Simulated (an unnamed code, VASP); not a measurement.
# Two plane-wave programs on WS2

Contents of POSCAR:

```
WS2
1.0
    1.5790001700      0.9116361700      6.1633291500
   -1.5790001700      0.9116361700      6.1633291500
    0.0000000000     -3.6465446800     12.3266583000
W S
2 4
Direct
    0.0000000000      0.0000000000      0.0000000000
    0.0000000000      0.0000000000      0.5000000000
    0.7503000000      0.7503000000      0.3751500000
    0.5810000000      0.5810000000      0.2905000000
    0.7503000000      0.7503000000      0.8751500000
    0.5810000000      0.5810000000      0.7905000000
```

INCAR.step1

```
PREC = Accurate ; ENCUT = 520
ISMEAR = 0 ; SIGMA = 0.05
LREAL = F ; LASPH = T
NELM = 150 ; ISPIN = 2
MAGMOM = 0 0 0 0 0 0 ; LMAXMIX = 4
LDAU = T ; LDAUTYPE = 2
LDAUL = 2 -1 ; LDAUU = 4 0
LDAUJ = 0 0 ; NBANDS = 39
GGA = PE ; ALGO = Normal
EDIFF = 1E-4 ; LWAVE = T
LCHARG = F ; KPAR = 4
```

INCAR.step2

```
PREC = Accurate ; ENCUT = 520
EDIFF = 1E-6 ; ISMEAR = 0
SIGMA = 0.05 ; LREAL = F
LASPH = T ; NELM = 150
ALGO = Normal ; ISIF = 2
LWAVE = F ; LCHARG = F
ISPIN = 2 ; MAGMOM = 0 0 0 0 0 0
LORBIT = 11 ; LMAXMIX = 4
LDAU = T ; LDAUTYPE = 2
LDAUL = 2 -1 ; LDAUU = 4 0
LDAUJ = 0 0 ; LDAUPRINT = 1
METAGGA = R2SCAN ; LMIXTAU = T
NBANDS = 39 ; ISTART = 1
KPAR = 4
```

KPOINTS

```
Automatic mesh
0
Gamma
  7 7 4
```

Input for the unnamed code:

```yaml
crystal:
  lattice:
    - [1.57900017, 0.91163617, 6.16332915]
    - [-1.57900017, 0.91163617, 6.16332915]
    - [0.0, -3.64654468, 12.3266583]
  atoms:
    - { symbol: W, position: [0.0, 0.0, 0.0], spin: 0.3 }
    - { symbol: S, position: [0.7503, 0.7503, 0.37515] }
    - { symbol: S, position: [0.581, 0.581, 0.2905] }
    - { symbol: W, position: [0.0, 0.0, 0.5], spin: -0.3 }
    - { symbol: S, position: [0.7503, 0.7503, 0.87515] }
    - { symbol: S, position: [0.581, 0.581, 0.7905] }
basis:
  ecutwfc: 500
  ecutrho_ratio: 4
kpoints:
  mp_grid: { grid: [7, 7, 4] }
hamiltonian:
  xc: r2scan
  hubbard:
    sites:
      - { site: 0, l: d, u_eff: 4.0, starting_ns: [{ spin: up, occupation_matrix: s0up }, { spin: down, occupation_matrix: s0down }] }
      - { site: 3, l: d, u_eff: 4.0, starting_ns: [{ spin: up, occupation_matrix: s3up }, { spin: down, occupation_matrix: s3down }] }
    occupation_matrices:
      s0up:
        matrix:
          - [0.02, 0.0, 0.0, 0.0, 0.0]
          - [0.0, 0.02, 0.0, 0.0, 0.0]
          - [0.0, 0.0, 0.02, 0.0, 0.0]
          - [0.0, 0.0, 0.0, 0.97, 0.0]
          - [0.0, 0.0, 0.0, 0.0, 0.02]
      s0down:
        matrix:
          - [0.02, 0.0, 0.0, 0.0, 0.0]
          - [0.0, 0.02, 0.0, 0.0, 0.0]
          - [0.0, 0.0, 0.02, 0.0, 0.0]
          - [0.0, 0.0, 0.0, 0.02, 0.0]
          - [0.0, 0.0, 0.0, 0.0, 0.97]
      s3up:
        matrix:
          - [0.02, 0.0, 0.0, 0.0, 0.0]
          - [0.0, 0.02, 0.0, 0.0, 0.0]
          - [0.0, 0.0, 0.02, 0.0, 0.0]
          - [0.0, 0.0, 0.0, 0.02, 0.0]
          - [0.0, 0.0, 0.0, 0.0, 0.97]
      s3down:
        matrix:
          - [0.02, 0.0, 0.0, 0.0, 0.0]
          - [0.0, 0.02, 0.0, 0.0, 0.0]
          - [0.0, 0.0, 0.02, 0.0, 0.0]
          - [0.0, 0.0, 0.0, 0.97, 0.0]
          - [0.0, 0.0, 0.0, 0.0, 0.02]
    ns_hold: { iters: 5 }
scf:
  occupations: { method: gaussian, width: 0.05 }
  lower_state_search: "off"
  max_iter: 150
output:
  forces: true
  stress: true
  eigenvalues: true
  populations: true
  hubbard: { sites: [{ site: 0, l: d }, { site: 3, l: d }] }
magnetization:
  spin_polarized: true
```

Alike in both runs: task single point; functional r2SCAN; k mesh 7 × 7 × 4; occupations gaussian, width 0.05 eV; collinear spin; Hubbard terms W d U = 4.0 eV.

|  | VASP | unnamed code |
| --- | --- | --- |
| version | VASP 6.6.1 | unnamed code |
| potentials or method | VASP PAW PBE potentials, release 64 (W_sv, S) | scalar-relativistic, plane waves, PAW |
| plane-wave cutoff (eV) | 520 | 500 |
| valence electrons in the cell | 52 | 52 |

VASP gave:

- gap on the k mesh at the Fermi level (eV): 1.38
- least direct gap on the mesh (eV): 2.02
- pressure (GPa): 6.3
- rms of the force components (eV/Å): 0.312

Question: What did the unnamed code give for the same quantities?

Answer: gap on the k mesh at the Fermi level (eV): 1.44; least direct gap on the mesh (eV): 1.99; pressure (GPa): 3.0; rms of the force components (eV/Å): 0.256.

VASP's potentials were made for PBE, not for r2SCAN. The programs project onto different local orbitals, so the same U acts differently, and such runs can settle in different states. The unnamed code's warnings: seeded moment not kept, specified occupation not kept, stability check not made.

Neither program's run includes spin-orbit coupling.

How long it took:

|  | unnamed code | VASP |
| --- | --- | --- |
| wall time | 29 s | not given |
| run on | 8 threads | 4 cores (one MPI rank each) |
| processor | Arm Neoverse V2 | virtual AMD Turin |
| launch command | `dft run input.yaml --threads 8 --pin off --max-ram 12288MiB --backend cpu --events-out ev --progress --plain --runs-dir out` | `mpirun -np 4 vasp_std > vasp.out` |

Each run was timed once on a shared host, so it is rough. A time includes anything else that the run computed. The unnamed code was a development build.
